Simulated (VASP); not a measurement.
# CdTe in VASP: single point with PBE+D3(BJ)

Aim: the single point of CdTe with PBE+D3(BJ).

Everything below comes from runs of VASP 6.6.1. Logs are shortened: lines on timing, memory, paths and dates and some standing lists are left out, and cuts for length are marked.

### 1 The cell of the first run

The cell holds a slab with vacuum, 12 atoms: a = 9.216 Å, b = 6.517 Å, c = 23.134 Å, α = 90.00°, β = 90.00°, γ = 90.00°.

### 2 Single point, PBE+D3(BJ)

The input, INCAR:

```
SYSTEM = CdTe
PREC = Accurate ; ENCUT = 400
EDIFF = 1E-6 ; ISMEAR = 0
SIGMA = 0.05 ; LREAL = .FALSE.
LASPH = .TRUE. ; NELM = 120
ALGO = Normal ; ISIF = 2
LWAVE = .FALSE. ; LCHARG = .TRUE.
LDIPOL = .TRUE. ; IDIPOL = 3
DIPOL = 0.5 0.5 0.444 ; GGA = PE
IVDW = 12 ; LELF = .TRUE.
LVHAR = .TRUE. ; LVACPOTAV = .TRUE.
NBANDS = 66 ; GGA_COMPAT = .FALSE.
NELMDL = -8
```

The input, KPOINTS:

```
Automatic mesh
0
G
  2 3 1
  0 0 0
```

The input, POSCAR:

```
CdTe
1.0
    9.2158675326      0.0000000000      0.0000000000
    0.0000000000      6.5166024268      0.0000000000
    0.0000000000      0.0000000000     23.1344337663
Cd Te
6 6
Direct
    0.2500000000      0.5000000000      0.3458048760
    0.7500000000      0.5000000000      0.3458048760
    0.4985566070      0.0567326368      0.4548736229
   -0.0013005316      0.0558697911      0.4546558685
    0.7418733393      0.4990098379      0.5224489700
    0.2427412463      0.4989125822      0.5225805915
    0.5000000000      0.2500000000      0.3458048760
    0.0000000000      0.2500000000      0.3458048760
    0.7490298318      0.7995889693      0.4362547868
    0.2493662309      0.7993607763      0.4363114763
   -0.0041791518      0.2823879983      0.5571814585
    0.4960914336      0.2809696483      0.5577189486
```

Potentials or basis: VASP PAW PBE potentials, release 64 (Cd, Te).

Command:

```
cat potpaw_PBE.64/Cd/POTCAR potpaw_PBE.64/Te/POTCAR > POTCAR
mpirun -np 1 vasp_std > vasp.out
```

OUTCAR:

```text
SYSTEM = CdTe
   PREC = Accurate
   ENCUT = 400
   EDIFF = 1E-6
   ISMEAR = 0
   LREAL = .FALSE.
   LASPH = .TRUE.
   NELM = 120
   ISIF = 2
   GGA = PE
   IVDW = 12
   NELMDL = -8
 IVDW          = 12

 ion  position               nearest neighbor table
   1  0.250  0.500  0.346-   7 2.82   8 2.82  10 2.86
   2  0.750  0.500  0.346-   7 2.82   8 2.82   9 2.86
   3  0.499  0.057  0.455-  12 2.79   7 2.82  10 2.88   9 2.88
   4  0.999  0.056  0.455-  11 2.79   8 2.82   9 2.87  10 2.88
   5  0.742  0.499  0.522-  12 2.80   9 2.80  11 2.85
   6  0.243  0.499  0.523-  11 2.79  10 2.80  12 2.85
   7  0.500  0.250  0.346-   3 2.82   2 2.82   1 2.82
   8  0.000  0.250  0.346-   4 2.82   2 2.82   1 2.82
   9  0.749  0.800  0.436-   5 2.80   2 2.86   4 2.87   3 2.88
  10  0.249  0.799  0.436-   6 2.80   1 2.86   3 2.88   4 2.88
  11  0.996  0.282  0.557-   4 2.79   6 2.79   5 2.85
  12  0.496  0.281  0.558-   3 2.79   5 2.80   6 2.85

  LATTYP: Found a simple orthorhombic cell.
 ALAT       =     6.5166024268
 B/A-ratio  =     1.4142135624
 C/A-ratio  =     3.5500759830

  Lattice vectors:

 A1 = (   0.0000000000,  -6.5166024268,   0.0000000000)
 A2 = (   9.2158675326,   0.0000000000,   0.0000000000)
 A3 = (   0.0000000000,   0.0000000000,  23.1344337663)

Analysis of symmetry for initial positions (statically):
=====================================================================
 Subroutine PRICEL returns:
 Original cell was already a primitive cell.

 Routine SETGRP: Setting up the symmetry group for a
 simple orthorhombic supercell.

 Subroutine GETGRP returns: Found  1 space group operations
 (whereof  1 operations were pure point group operations)
 out of a pool of  8 trial point group operations.

The static configuration has the point symmetry C_1 .

Analysis of symmetry for dynamics (positions and initial velocities):
=====================================================================
 Subroutine PRICEL returns:
 Original cell was already a primitive cell.

 Routine SETGRP: Setting up the symmetry group for a
 simple orthorhombic supercell.

 Subroutine GETGRP returns: Found  1 space group operations
 (whereof  1 operations were pure point group operations)
 out of a pool of  8 trial point group operations.

The dynamic configuration has the point symmetry C_1 .

[... 110 lines left out ...]
   EMIN   =  10.00;   EMAX   =-10.00  energy-range for DOS
   EFERMI =   0.00;   METHOD = LEGACY
   ISMEAR =     0;   SIGMA  =   0.05  broadening in eV -4-tet -1-fermi 0-gaus
   EFERMI_NEDOS =   21; number of points for ismear=-14 and -15
   IALGO  =     38    algorithm
   IMIX   =      4    mixing-type and parameters
     AMIX     =   0.40;   BMIX     =  1.00
     AMIX_MAG =   1.60;   BMIX_MAG =  1.00
  volume/ion in A,a.u.               =     115.78       781.32
  Fermi-wavevector in a.u.,A,eV,Ry     =   0.698678  1.320311  6.641704  0.488151
  Thomas-Fermi vector in A             =   1.782348
   LORBIT       =      0    0 simple, 1 ext, 2 COOP (PROOUT), +10 PAW based schemes
   GGA     = PE    functional components
   LHFCALC =     F    Hartree Fock is set to
   AEXX    =    0.0000 exact exchange contribution
   IVDW    =    12    specifies the selected vdW correction
   LEPSILON=     F    determine dielectric tensor
   LRPA    =     F    only Hartree local field effects (RPA)
 non-spin polarized calculation
 Gauss-broadening in eV      SIGMA  =   0.05
  energy-cutoff  :      400.00
  volume of cell :     1389.36
 maximum number of plane-waves:     25274
   NGX = 31   NGY = 21   NGZ = 75

 dipolmoment           0.000000      0.000000     -0.000002 electrons x Angstroem

 number of electron     107.9999987 magnetization

 dipolmoment           0.000000      0.000000      0.105568 electrons x Angstroem

 Free energy of the ion-electron system (eV)
  ---------------------------------------------------
  ext. energy  EPLUGINS =         0.00000000
  ---------------------------------------------------
  free energy    TOTEN  =       -26.56929941 eV

  energy without entropy =      -26.56929941  energy(sigma->0) =      -26.56929941

 E-fermi :  -2.6363     XC(G=0):  -3.1138

 val. band max:       -2.8605967818   @ k =   0.0000   0.0000   0.0000
 cond. band min:      -1.7806032582   @ k =   0.0000   0.0000   0.0000
 fundamental gap:      1.0799935236
 Fermi energy:        -2.6363257945

 k-point     1 :       0.0000    0.0000    0.0000
  band No.  band energies     occupation
      1     -13.6936      2.00000
      2     -13.4910      2.00000
      3     -13.1866      2.00000
      4     -13.1245      2.00000
      5     -13.0989      2.00000
      6     -13.0115      2.00000
[... 265 lines left out ...]
     65       1.8909      0.00000
     66       1.8970      0.00000

------------------------ aborting loop because EDIFF is reached ----------------------------------------

 Edisp (eV)   -2.65413

 E8    (eV) :    -1.2447

  FORCE on cell =-STRESS in cart. coord.  units (eV):
  Direction    XX          YY          ZZ          XY          YZ          ZX
  --------------------------------------------------------------------------------------
  -------------------------------------------------------------------------------------
  Total      -4.31447    -4.30064    -0.45956     0.43397    -0.09382    -0.11807
  in kB      -4.97533    -4.95938    -0.52995     0.50044    -0.10819    -0.13616
  external pressure =       -3.49 kB  Pullay stress =        0.00 kB

 VOLUME and BASIS-vectors are now :
 -----------------------------------------------------------------------------
  energy-cutoff  :      400.00
  volume of cell :     1389.36
      direct lattice vectors                 reciprocal lattice vectors
     9.215867533  0.000000000  0.000000000     0.108508504  0.000000000  0.000000000
     0.000000000  6.516602427  0.000000000     0.000000000  0.153454198  0.000000000
     0.000000000  0.000000000 23.134433766     0.000000000  0.000000000  0.043225610

 POSITION                                       TOTAL-FORCE (eV/Angst)
 -----------------------------------------------------------------------------------
      2.30397      3.25830      8.00000         0.003579     -0.428713      0.596585
      6.91190      3.25830      8.00000         0.003990     -0.427770      0.597327
      4.59463      0.36970     10.52324         0.014982      0.030240      0.017673
      9.20388      0.36408     10.51821         0.014072      0.036189      0.035446
      6.83701      3.25185     12.08656         0.130980     -0.247488     -0.131554
      2.23707      3.25121     12.08961         0.130883     -0.250843     -0.131605
      4.60793      1.62915      8.00000        -0.007820      0.404500     -0.666605
      0.00000      1.62915      8.00000        -0.006842      0.409365     -0.680769
      6.90296      5.21060     10.09251        -0.026044      0.097620      0.081767
      2.29813      5.20912     10.09382        -0.019652      0.099140      0.083015
      9.17735      1.84021     12.89008        -0.115512      0.127699      0.106385
      4.57191      1.83097     12.90251        -0.122616      0.150061      0.092335
 -----------------------------------------------------------------------------------
    total drift:                               -0.001769     -0.000859      0.000278

  FREE ENERGIE OF THE ION-ELECTRON SYSTEM (eV)
  ---------------------------------------------------
  free  energy   TOTEN  =       -29.2234301084 eV

  energy  without entropy=      -29.2234301084  energy(sigma->0) =      -29.22343011

 vacuum level on the upper side and lower side of the slab         2.317         1.999
```

OSZICAR:

```text
N       E                     dE             d eps       ncg     rms          rms(c)
DAV:   1     0.820780376121E+03    0.82078E+03   -0.31644E+04   528   0.972E+02
DAV:   2     0.572200576705E+02   -0.76356E+03   -0.74028E+03   702   0.247E+02
DAV:   3    -0.263831890986E+02   -0.83603E+02   -0.83105E+02   608   0.920E+01
[... 20 lines left out ...]
DAV:  24    -0.265692907842E+02   -0.51825E-05   -0.22784E-07   408   0.108E-03    0.913E-04
DAV:  25    -0.265692950316E+02   -0.42474E-05   -0.13686E-07   382   0.903E-04    0.876E-04
DAV:  26    -0.265692973187E+02   -0.22871E-05   -0.71308E-08   382   0.527E-04    0.864E-04
DAV:  27    -0.265692984839E+02   -0.11651E-05   -0.20088E-08   354   0.355E-04    0.150E-04
DAV:  28    -0.265692994096E+02   -0.92575E-06   -0.21540E-08   374   0.332E-04
   1 F= -.29223430E+02 E0= -.29223430E+02  d E =-.860354E-11
```

Run time: 13 min. Hardware: 1 thread of Oxide Virtual Turin-like, shared host; peak memory 0.87 GiB.

What came out:

| Property | Result |
| --- | --- |
| Free energy | -29.2234 eV |
| Largest force | 0.794 eV/Å |
| Band gap on the k mesh | 1.08 eV |
| Dispersion energy per atom | -0.221 eV |

Forces in eV/Å, atoms in the order of the input:
```
Cd   0.004 -0.429  0.597
Cd   0.004 -0.428  0.597
Cd   0.015  0.030  0.018
Cd   0.014  0.036  0.035
Cd   0.131 -0.247 -0.132
Cd   0.131 -0.251 -0.132
Te  -0.008  0.405 -0.667
Te  -0.007  0.409 -0.681
Te  -0.026  0.098  0.082
Te  -0.020  0.099  0.083
Te  -0.116  0.128  0.106
Te  -0.123  0.150  0.092
```

Caveat: spin-orbit coupling is left out, which moves the levels of the heavy elements.
